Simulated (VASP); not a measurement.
KC:

```
K C
1.0
     3.46182    0.00000    0.00000
     0.00000    3.46182    0.00000
     0.00000    0.00000    4.03978
K C
1 1
Cartesian
  1.7309 1.7309 2.0199
  0.0000 0.0000 0.0000
```

The cell was generated, and may not be a known phase.

| Item | Value |
| --- | --- |
| Program | VASP 6.6.1 |
| Task | relaxation of cell and atoms |
| Functional | PBE |
| Potentials or basis | VASP PAW PBE potentials, release 64 (K_sv, C) |
| Cutoff | 600 eV |
| k mesh | 6 × 6 × 5 |
| Occupations | gaussian, width 0.2 eV |
| Spin | no spin polarisation |

At the start: pressure -3.2 GPa; volume 24.21 Å³/atom.

Task: Where does the relaxation end?

Result: Over 4 steps the energy falls by 46.4 meV/atom and the volume is 20.45 Å³/atom (-15.5 %); space group P4/mmm (No. 123, to 0.1 Å) before and after.

The path:
| step | energy change (eV) | largest force (eV/Å) | pressure (GPa) | volume (Å³) |
| --- | --- | --- | --- | --- |
| 1 | 0.0000 | 0.0000 | -3.21 | 48.41 |
| 2 | -0.0606 | 0.0000 | -2.13 | 45.09 |
| 3 | -0.0916 | 0.0000 | -0.41 | 41.74 |
| 4 | -0.0928 | 0.0000 | 0.16 | 40.90 |

Final structure:
```
K C
1.0
     3.30839    0.00000    0.00000
     0.00000    3.30839    0.00000
     0.00000    0.00000    3.73630
K C
1 1
Direct
  0.50000 0.50000 0.50000
  0.00000 0.00000 0.00000
```

Caveat: the volume moved by over 15 % at a fixed basis, so the end points are rough; an odd number of electrons without spin polarisation forces a metal; a magnetic or distorted state may lie lower.

Time and hardware: the PBE cell relaxation behind this (2 atoms in its input) took 47 s of wall time on one MPI rank of Intel Xeon 8481C. The command was `mpirun -np 1 vasp_std > vasp.out`. The host was shared with other jobs, which can slow a run.
